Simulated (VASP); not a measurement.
Here is a VASP 6.6.1 calculation.

Contents of INCAR:

```
SYSTEM = In4BiP3
PREC = Accurate
ENCUT = 520
EDIFF = 1E-7
ISMEAR = -1
SIGMA = 0.02
LREAL = .FALSE.
LASPH = .TRUE.
NELM = 100
ALGO = Normal
ISIF = 2
LWAVE = .FALSE.
LCHARG = .FALSE.
GGA = PE
NBANDS = 51
```

KPOINTS

```
Automatic mesh
0
G
  4 4 4
  0 0 0
```

The input POSCAR:

```
In4BiP3
1.0
    6.1167678364      0.0000000000      0.0000000000
    0.0000000000      6.1167678364      0.0000000000
    0.0000000000      0.0000000000      6.1167678364
P In Bi
3 4 1
Direct
    0.5000000000      0.0000000000      0.0000000000
    0.0000000000      0.5000000000      0.0000000000
    0.0000000000      0.0000000000      0.5000000000
    0.2352676136      0.7647323864      0.7647323864
    0.7647323864      0.2352676136      0.7647323864
    0.7647323864      0.7647323864      0.2352676136
    0.2352676136      0.2352676136      0.2352676136
    0.5000000000      0.5000000000      0.5000000000
```

Potentials or basis: VASP PAW PBE potentials, release 64 (P, In_d, Bi_d).

Launch:

```sh
$ cat potpaw_PBE.64/P/POTCAR potpaw_PBE.64/In_d/POTCAR potpaw_PBE.64/Bi_d/POTCAR > POTCAR
$ mpirun -np 1 vasp_std > vasp.out
```

(1) Predict the band gap on the k mesh.

(2) Estimate the largest force.

(3) Estimate the pressure.

Results:

(1) zero (filled and empty bands touch).

(2) 0.052 eV/Å.

(3) 1.6 GPa.

Caveat: spin-orbit coupling is left out, which moves the levels of the heavy elements.

The PBE single point behind this (8 atoms in its input) took 96 s (wall time) on one MPI rank of Intel Xeon 8481C. The host was shared, so the time is rough.
